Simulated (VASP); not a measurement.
# TePb (Fm-3m) in VASP: elastic constants with PBE

Aim: the elastic constants of TePb with PBE.

All numbers are computed with VASP 6.6.1; they aren't measurements. Logs are shortened: lines on timing, memory, paths and dates and some standing lists are left out, and cuts for length are marked.

## (1) The cell of the first run

The structure is cubic, space group Fm-3m (No. 225). Conventional cell: a = 6.462 Å, b = 6.462 Å, c = 6.462 Å, α = 90.00°, β = 90.00°, γ = 90.00°. Te (site symmetry m-3m) has 6 Pb at 3.23 Å within 4.3 Å. Pb (site symmetry m-3m) has 6 Te at 3.23 Å within 4.3 Å.

## (2) Elastic constants, PBE

File INCAR:

```
SYSTEM = TePb
PREC     = Accurate       ! precision mode
ENCUT    = 600            ! plane-wave cutoff, eV
EDIFF    = 1E-8           ! SCF threshold, eV
ISMEAR   = 0              ! smearing method
SIGMA    = 0.01           ! smearing width, eV
LREAL    = .FALSE.        ! projectors in reciprocal space
LASPH    = .TRUE.         ! aspherical terms in the spheres
NELM     = 60             ! most SCF steps
ALGO     = Normal         ! electronic algorithm
ISIF     = 3              ! what is computed and relaxed
LWAVE    = .FALSE.        ! write WAVECAR
LCHARG   = .FALSE.        ! write CHGCAR
GGA      = PE             ! functional
NBANDS   = 17             ! bands
IBRION   = 6              ! ionic algorithm
NFREE    = 2            
POTIM    = 0.015          ! step
NSW      = 1              ! ionic steps
```

File KPOINTS:

```
regular mesh
0
G
  8 8 8
  0 0 0
```

File POSCAR:

```
TePb
1.0
    4.5693240000      0.0000000000      0.0000000000
    2.2846620000      3.9571506621      0.0000000000
    2.2846620000      1.3190502207      3.7308374232
Te Pb
1 1
Direct
    0.5000000000      0.5000000000      0.5000000000
    0.0000000000      0.0000000000      0.0000000000
```

Potentials or basis: VASP PAW PBE potentials, release 64 (Te, Pb_d).

Run with:

```sh
$ cat potpaw_PBE.64/Te/POTCAR potpaw_PBE.64/Pb_d/POTCAR > POTCAR
$ mpirun -np 1 vasp_std > vasp.out
```

OUTCAR:

```text
SYSTEM = TePb
   PREC = Accurate
   ENCUT = 600
   EDIFF = 1E-8
   ISMEAR = 0
   LREAL = .FALSE.
   LASPH = .TRUE.
   NELM = 60
   ISIF = 3
   GGA = PE
   IBRION = 6
   NFREE = 2
   POTIM = 0.015
   NSW = 1

 ion  position               nearest neighbor table
   1  0.500  0.500  0.500-   2 3.23   2 3.23   2 3.23   2 3.23   2 3.23   2 3.23
   2  0.000  0.000  0.000-   1 3.23   1 3.23   1 3.23   1 3.23   1 3.23   1 3.23

  LATTYP: Found a face centered cubic cell.
 ALAT       =     6.4619999717

  Lattice vectors:

 A1 = (   4.5693240000,   0.0000000000,   0.0000000000)
 A2 = (   2.2846620000,   3.9571506621,   0.0000000000)
 A3 = (   2.2846620000,   1.3190502207,   3.7308374232)

Analysis of symmetry for initial positions (statically):
=====================================================================
 Subroutine PRICEL returns:
 Original cell was already a primitive cell.

 Routine SETGRP: Setting up the symmetry group for a
 face centered cubic supercell.

 Subroutine GETGRP returns: Found 48 space group operations
 (whereof 48 operations were pure point group operations)
 out of a pool of 48 trial point group operations.

The static configuration has the point symmetry O_h .

Analysis of symmetry for dynamics (positions and initial velocities):
=====================================================================
 Subroutine PRICEL returns:
 Original cell was already a primitive cell.

 Routine SETGRP: Setting up the symmetry group for a
 face centered cubic supercell.

 Subroutine GETGRP returns: Found 48 space group operations
 (whereof 48 operations were pure point group operations)
 out of a pool of 48 trial point group operations.

The dynamic configuration has the point symmetry O_h .

 Subroutine INISYM returns: Found 48 space group operations
 (whereof 48 operations are pure point group operations),
[... 339 lines left out ...]

 val. band max:        5.6258577068   @ k =  -0.0000   0.5000   0.0000
 cond. band min:       6.3614402939   @ k =  -0.0000   0.5000   0.0000
 fundamental gap:      0.7355825870
 Fermi energy:         5.6661499426

 k-point     1 :       0.0000    0.0000    0.0000
  band No.  band energies     occupation
      1     -11.0971      2.00000
      2     -11.0971      2.00000
      3     -11.0879      2.00000
      4     -11.0879      2.00000
      5     -11.0879      2.00000
      6      -6.3940      2.00000
[... 457 lines left out ...]
      4     -11.0761      2.00000
      5     -11.0680      2.00000
      6      -4.7674      2.00000
[... 9 lines left out ...]
     16      15.4269      0.00000
     17      15.7350      0.00000

 [... further k-points ...]
[... 5 lines left out ...]
  --------------------------------------------------------------------------------------
  -------------------------------------------------------------------------------------
  Total        0.8948415      0.8932167      0.8936954      0.0000000     -0.0006770     -0.0000000
  in kB       21.2527851     21.2141942     21.2255641      0.0000000     -0.0160795     -0.0000000
  external PRESSURE =      21.2308478 kB  Pullay stress =       0.0000000 kB
[... 17 lines left out ...]
  FREE ENERGIE OF THE ION-ELECTRON SYSTEM (eV)
  ---------------------------------------------------
  free  energy   TOTEN  =        -7.5012073532 eV

  energy  without entropy=       -7.5012073532  energy(sigma->0) =       -7.50120735

 INTERNAL STRAIN TENSORS FROM STRAINED CELLS
 ============================================

 INTERNAL STRAIN TENSOR FOR ION    1 for displacements in x,y,z  (eV/Angst):
          X           Y           Z          XY          YZ          ZX
  --------------------------------------------------------------------------------
  x     0.00000    -0.00000    -0.00000     0.00000     0.00000    -0.00000
  y     0.00000    -0.00000     0.00000     0.00000    -0.00000    -0.00000
  z     0.00000     0.00000     0.00000     0.00000    -0.00000     0.00000

 INTERNAL STRAIN TENSORS FROM DISPLACED ATOMS
 ============================================

 INTERNAL STRAIN TENSOR FOR ION    1 for displacements in x,y,z  (eV/Angst):
          X           Y           Z          XY          YZ          ZX
  --------------------------------------------------------------------------------
  x     0.00000     0.00000     0.00000     0.00000     0.00000     0.00000
  y     0.00000     0.00000     0.00000     0.00000     0.00000     0.00000
  z     0.00000     0.00000     0.00000     0.00000     0.00000     0.00000

 INTERNAL STRAIN TENSOR FOR ION    2 for displacements in x,y,z  (eV/Angst):
          X           Y           Z          XY          YZ          ZX
  --------------------------------------------------------------------------------
  x     0.00000     0.00000     0.00000     0.00000     0.00000     0.00000
  y     0.00000     0.00000     0.00000     0.00000     0.00000     0.00000
  z     0.00000     0.00000     0.00000     0.00000     0.00000     0.00000

 Eigenvectors and eigenvalues of the dynamical matrix
 ----------------------------------------------------

   1 f  =    1.383142 THz     8.690540 2PiTHz   46.136662 cm-1     5.720214 meV
             X         Y         Z           dx          dy          dz
      4.569324  2.638100  1.865419     0.000000    0.000000    0.787067
      0.000000  0.000000  0.000000    -0.000000    0.000000   -0.616868
[... 21 lines left out ...]
   6 f/i=    0.000850 THz     0.005342 2PiTHz    0.028359 cm-1     0.003516 meV
             X         Y         Z           dx          dy          dz
      4.569324  2.638100  1.865419     0.066644    0.259037   -0.555864
      0.000000  0.000000  0.000000     0.085031    0.330507   -0.709231

--------------------------------------------------------------------------------------------------------

 ELASTIC MODULI CONTR FROM IONIC RELAXATION (kBar)
 Direction    XX          YY          ZZ          XY          YZ          ZX
 --------------------------------------------------------------------------------
 XX           0.0000      0.0000      0.0000      0.0000      0.0000      0.0000
 YY           0.0000      0.0000      0.0000      0.0000      0.0000      0.0000
 ZZ           0.0000      0.0000      0.0000      0.0000      0.0000      0.0000
 XY           0.0000      0.0000      0.0000      0.0000      0.0000      0.0000
 YZ           0.0000      0.0000      0.0000      0.0000      0.0000      0.0000
 ZX           0.0000      0.0000      0.0000      0.0000      0.0000      0.0000
 --------------------------------------------------------------------------------

 TOTAL ELASTIC MODULI (kBar)
 Direction    XX          YY          ZZ          XY          YZ          ZX
 --------------------------------------------------------------------------------
 XX         806.6982    207.2991    365.6386     -0.0000   -223.9259      0.0000
 YY         207.2991    806.6982    365.6386      0.0000    223.9259      0.0000
 ZZ         365.6386    365.6386    648.3587     -0.0000      0.0000      0.0000
 XY          -0.0000     -0.0000      0.0000    299.6996     -0.0000   -223.9259
 YZ        -223.9259    223.9259      0.0000      0.0000    458.0391     -0.0000
 ZX           0.0000      0.0000      0.0000   -223.9259      0.0000    458.0391
 --------------------------------------------------------------------------------
```

Run time: 17 min. Hardware: 1 thread of Intel Xeon 6975P-C (Granite Rapids), shared host; peak memory 0.72 GiB.

Results:

```
Voigt bulk modulus                                      : 48 GPa
Highest phonon frequency at Γ, LO-TO splitting left out : 46 cm⁻¹
```

Phonon frequencies in cm⁻¹ (negative: imaginary):
```csv
q point,frequencies
"(0.000, 0.000, 0.000)",0 0 0 46 46 46
```

Elastic tensor in Voigt notation (GPa, in the Cartesian axes of the cell as first typed):
```
 83  23  39 -22   0   0
 23  83  39  22   0   0
 39  39  67   0   0   0
-22  22   0  46   0   0
  0   0   0   0  46 -22
  0   0   0   0 -22  30
```

Clamped-ion elastic tensor (GPa):
```
 83  23  39 -22   0   0
 23  83  39  22   0   0
 39  39  67   0   0   0
-22  22   0  46   0   0
  0   0   0   0  46 -22
  0   0   0   0 -22  30
```

On the elastic constants: the cell is under a pressure of 2.1 GPa, the mean of the first three numbers on OUTCAR's first "in kB" line. That line isn't among those quoted here. By the convention of its IBRION = 6 tables, VASP leaves the pressure out of the nine constants of the upper-left block (C11, C12, …, C33). The slopes of stress against strain, which give the moduli and decide stability, include it. So 2.1 GPa was added to those nine, and the others, such as C44, are unchanged. That makes C11 83 GPa in place of 81, and the Voigt bulk modulus 48 GPa in place of 46. The table in the OUTCAR excerpt is as VASP printed it.

Caveat: the cell is under stress, which shifts elastic constants; spin-orbit coupling is left out, which moves the levels of the heavy elements.
